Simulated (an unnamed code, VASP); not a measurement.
## SrB: VASP beside the unnamed code

```
Sr B
1.0
     2.46582   -2.47798    0.29002
     2.46582    2.47798    0.29002
    -0.42098    0.00000    3.47887
Sr B
1 1
Cartesian
  2.4658 0.0000 0.2900
  -0.2105 0.0000 1.7394
```

Change from the starting cell: the structure that the rattled cell fell into.

Alike in both runs: functional PBE; k mesh 6 × 6 × 6; occupations gaussian, width 0.1 eV; no spin polarisation.

The unnamed code relaxed the structure, and its values are those at the end. VASP's run is a single point on that final structure, the one shown.

|  | VASP | unnamed code |
| --- | --- | --- |
| version | VASP 6.6.1 | unnamed code |
| potentials or method | VASP PAW PBE potentials, release 64 (Sr_sv, B) | scalar-relativistic, plane waves, PAW |
| plane-wave cutoff (eV) | 500 | 420 |
| valence electrons in the cell | 13 | 13 |

VASP gave:

```
gap on the k mesh at the Fermi level (eV) : none
pressure (GPa)                            : 0.3
```

Q: Estimate the unnamed code's values.

A: gap on the k mesh at the Fermi level (eV): none; pressure (GPa): 0.1.

A gap of «none» marks a metal or a gap that the smearing closes.

Cost of the runs:

|  | VASP | unnamed code |
| --- | --- | --- |
| wall time | not given | 15 s |
| run on | 1 core | 1 thread |
| processor | Intel Xeon Platinum 8375C (Ice Lake) | Intel Xeon Platinum 8375C (Ice Lake) |
| launch command | `mpirun -np 1 vasp_std > vasp.out` | `dft run input.yaml --threads 1 --pin off --max-ram 2048MiB --backend cpu --events-out ev --progress --plain --runs-dir out` |

Each time is that of a single run on a shared host, so it is rough. The unnamed code's time covers its whole relaxation, of 7 steps. The unnamed code was a development build. These times show the scale of the cost.
